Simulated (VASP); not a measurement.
# HgTe (F-43m) in VASP: further runs, part 2 of 2

VASP 6.6.1. The steps go on from the part before.

## (3) Single point, HSE06

The input, POSCAR:

```
HgTe
1.0
    0.0000000000      3.2891578878      3.2891578878
    3.2891578878      0.0000000000      3.2891578878
    3.2891578878      3.2891578878      0.0000000000
Hg Te
1 1
Direct
    0.0000000000      0.0000000000      0.0000000000
    0.2500000000      0.2500000000      0.2500000000
```

The input, INCAR.step1:

```
SYSTEM = HgTe
PREC     = Accurate       ! precision mode
ENCUT    = 400            ! plane-wave cutoff, eV
EDIFF    = 1E-5           ! SCF threshold, eV
ISMEAR   = -1             ! smearing method
SIGMA    = 0.02           ! smearing width, eV
LREAL    = .False.        ! projectors in reciprocal space
LASPH    = .True.         ! aspherical terms in the spheres
NELM     = 120            ! most SCF steps
ALGO     = Normal         ! electronic algorithm
ISIF     = 2              ! what is computed and relaxed
LWAVE    = .True.         ! write WAVECAR
LCHARG   = .False.        ! write CHGCAR
GGA      = PE             ! functional
NBANDS   = 16             ! bands
GGA_COMPAT= .False.
```

The input, INCAR.step2:

```
SYSTEM = HgTe
PREC     = Accurate       ! precision mode
ENCUT    = 400            ! plane-wave cutoff, eV
EDIFF    = 1E-6           ! SCF threshold, eV
ISMEAR   = -1             ! smearing method
SIGMA    = 0.02           ! smearing width, eV
LREAL    = .False.        ! projectors in reciprocal space
LASPH    = .True.         ! aspherical terms in the spheres
NELM     = 120            ! most SCF steps
ALGO     = Normal         ! electronic algorithm
ISIF     = 2              ! what is computed and relaxed
LWAVE    = .False.        ! write WAVECAR
LCHARG   = .False.        ! write CHGCAR
GGA      = PE             ! functional
LHFCALC  = .True.         ! exact exchange
HFSCREEN = 0.2079         ! screening, 1/A
PRECFOCK = Normal       
ISTART   = 1            
NBANDS   = 16             ! bands
GGA_COMPAT= .False.
```

The input, KPOINTS:

```
Automatic mesh
0
Gamma
  4 4 4
  0 0 0
```

Potentials or basis: VASP PAW PBE potentials, release 64 (Hg, Te).

Run with:

```bash
cat potpaw_PBE.64/Hg/POTCAR potpaw_PBE.64/Te/POTCAR > POTCAR
cp INCAR.step1 INCAR
mpirun -np 1 vasp_std > vasp.out
cp INCAR.step2 INCAR
mpirun -np 1 vasp_std > vasp.out
```

OUTCAR:

```text
SYSTEM = HgTe
   PREC = Accurate
   ENCUT = 400
   EDIFF = 1E-6
   ISMEAR = -1
   LREAL = .False.
   LASPH = .True.
   NELM = 120
   ISIF = 2
   GGA = PE
   LHFCALC = .True.
   HFSCREEN = 0.2079
   PRECFOCK = Normal
   ISTART = 1

 ion  position               nearest neighbor table
   1  0.000  0.000  0.000-   2 2.85   2 2.85   2 2.85   2 2.85
   2  0.250  0.250  0.250-   1 2.85   1 2.85   1 2.85   1 2.85

  LATTYP: Found a face centered cubic cell.
 ALAT       =     6.5783157756

  Lattice vectors:

 A1 = (   0.0000000000,   3.2891578878,   3.2891578878)
 A2 = (   3.2891578878,   0.0000000000,   3.2891578878)
 A3 = (   3.2891578878,   3.2891578878,   0.0000000000)

Analysis of symmetry for initial positions (statically):
=====================================================================
 Subroutine PRICEL returns:
 Original cell was already a primitive cell.

 Routine SETGRP: Setting up the symmetry group for a
 face centered cubic supercell.

 Subroutine GETGRP returns: Found 24 space group operations
 (whereof 24 operations were pure point group operations)
 out of a pool of 48 trial point group operations.

[... 151 lines left out ...]

 E-fermi :   2.1284     XC(G=0):  -7.0989

 val. band max:        2.1145366383   @ k =   0.0000   0.0000   0.0000
 cond. band min:       3.4649278800   @ k =   0.5000   0.0000   0.0000
 fundamental gap:      1.3503912416
 Fermi energy:         2.1283969035

 k-point     1 :       0.0000    0.0000    0.0000
  band No.  band energies     occupation
      1     -10.5229      2.00000
      2      -6.0578      2.00000
      3      -6.0578      2.00000
      4      -6.0578      2.00000
      5      -5.5865      2.00000
      6      -5.5865      2.00000
[... 129 lines left out ...]
      3      -5.8238      2.00000
      4      -5.6340      2.00000
      5      -5.6028      2.00000
      6      -4.9795      2.00000
[... 8 lines left out ...]
     15      14.0347      0.00000
     16      14.1115      0.00000

------------------------ aborting loop because EDIFF is reached ----------------------------------------

  FORCE on cell =-STRESS in cart. coord.  units (eV):
  Direction    XX          YY          ZZ          XY          YZ          ZX
  --------------------------------------------------------------------------------------
  -------------------------------------------------------------------------------------
  Total        0.0313578      0.0313578      0.0313578      0.0000000      0.0000000      0.0000000
  in kB        0.7059471      0.7059471      0.7059471      0.0000000      0.0000000      0.0000000
  external PRESSURE =       0.7059471 kB  Pullay stress =       0.0000000 kB

 VOLUME and BASIS-vectors are now :
 -----------------------------------------------------------------------------
  energy-cutoff  :      400.00
  volume of cell :       71.17
      direct lattice vectors                 reciprocal lattice vectors
     0.000000000  3.289157888  3.289157888    -0.152014594  0.152014594  0.152014594
     3.289157888  0.000000000  3.289157888     0.152014594 -0.152014594  0.152014594
     3.289157888  3.289157888  0.000000000     0.152014594  0.152014594 -0.152014594

 POSITION                                       TOTAL-FORCE (eV/Angst)
 -----------------------------------------------------------------------------------
      0.00000      0.00000      0.00000        -0.000000     -0.000000     -0.000000
      1.64458      1.64458      1.64458         0.000000      0.000000      0.000000
 -----------------------------------------------------------------------------------
    total drift:                               -0.000038     -0.000030     -0.000030

  FREE ENERGIE OF THE ION-ELECTRON SYSTEM (eV)
  ---------------------------------------------------
  free  energy   TOTEN  =        -4.6685967347 eV

  energy  without entropy=       -4.6674032606  energy(sigma->0) =       -4.66800000
```

OUTCAR.step1:

```text
SYSTEM = HgTe
   PREC = Accurate
   ENCUT = 400
   EDIFF = 1E-5
   ISMEAR = -1
   LREAL = .False.
[... 354 lines left out ...]
      0.00000      0.00000      0.00000        -0.000000     -0.000000     -0.000000
      1.64458      1.64458      1.64458         0.000000      0.000000      0.000000
 -----------------------------------------------------------------------------------
    total drift:                                0.000000      0.000000      0.000000

  FREE ENERGIE OF THE ION-ELECTRON SYSTEM (eV)
  ---------------------------------------------------
  free  energy   TOTEN  =        -3.5580062847 eV

  energy  without entropy=       -3.5568128206  energy(sigma->0) =       -3.55740955
```

OSZICAR.step1:

```text
N       E                     dE             d eps       ncg     rms          rms(c)
DAV:   1     0.850550169918E+02    0.85055E+02   -0.72384E+03   272   0.788E+02
DAV:   2    -0.956128322400E+00   -0.86011E+02   -0.81619E+02   304   0.203E+02
DAV:   3    -0.374427874254E+01   -0.27882E+01   -0.27834E+01   288   0.376E+01
DAV:   4    -0.377321920882E+01   -0.28940E-01   -0.28939E-01   400   0.341E+00
DAV:   5    -0.377328733921E+01   -0.68130E-04   -0.68130E-04   328   0.142E-01    0.684E+00
DAV:   6    -0.356538349296E+01    0.20790E+00   -0.41227E-01   304   0.817E+00    0.550E+00
DAV:   7    -0.355822036602E+01    0.71631E-02   -0.98593E-02   288   0.206E+00    0.213E+00
DAV:   8    -0.355787004116E+01    0.35032E-03   -0.99204E-03   312   0.110E+00    0.506E-01
DAV:   9    -0.355794758652E+01   -0.77545E-04   -0.74990E-04   304   0.304E-01    0.111E-01
DAV:  10    -0.355798790790E+01   -0.40321E-04   -0.97502E-05   304   0.842E-02    0.465E-02
DAV:  11    -0.355800746841E+01   -0.19561E-04   -0.34511E-05   288   0.385E-02    0.272E-02
DAV:  12    -0.355800628466E+01    0.11838E-05   -0.37750E-06   224   0.132E-02
   1 F= -.35580063E+01 E0= -.35574096E+01  d E =-.119346E-02
```

It took 6.9 min on 1 thread of Intel Xeon (Emerald Rapids), shared host; peak memory 0.27 GiB.

Results:

```
Free energy            : -4.6686 eV
Pressure               : 0.1 GPa
Band gap on the k mesh : zero (filled and empty bands touch)
```

Levels at points of the mesh, in eV from the Fermi level:
```
           k point  band 5  band 6  band 7  band 8  band 9  band 10  band 11  band 12  band 13  band 14
(0.00, 0.00, 0.00)   -7.71   -7.71   -0.27   -0.01   -0.01    -0.01     5.06     5.06     5.06     7.37
(0.50, 0.00, 0.00)   -7.70   -7.39   -5.54   -0.98   -0.98     1.34     5.85     5.85     7.68     8.75
(0.50, 0.50, 0.00)   -7.66   -7.24   -5.57   -2.24   -2.24     2.59     3.20     9.02     9.77     9.77
```

Caveat: the k points lie up to 0.41 Å⁻¹ apart; the PAW data sets were made with another functional, which shifts forces and pressure a little; spin-orbit coupling is left out, which moves the levels of the heavy elements.

The gap in the log of VASP goes by the Fermi energy; the results here count the filled bands.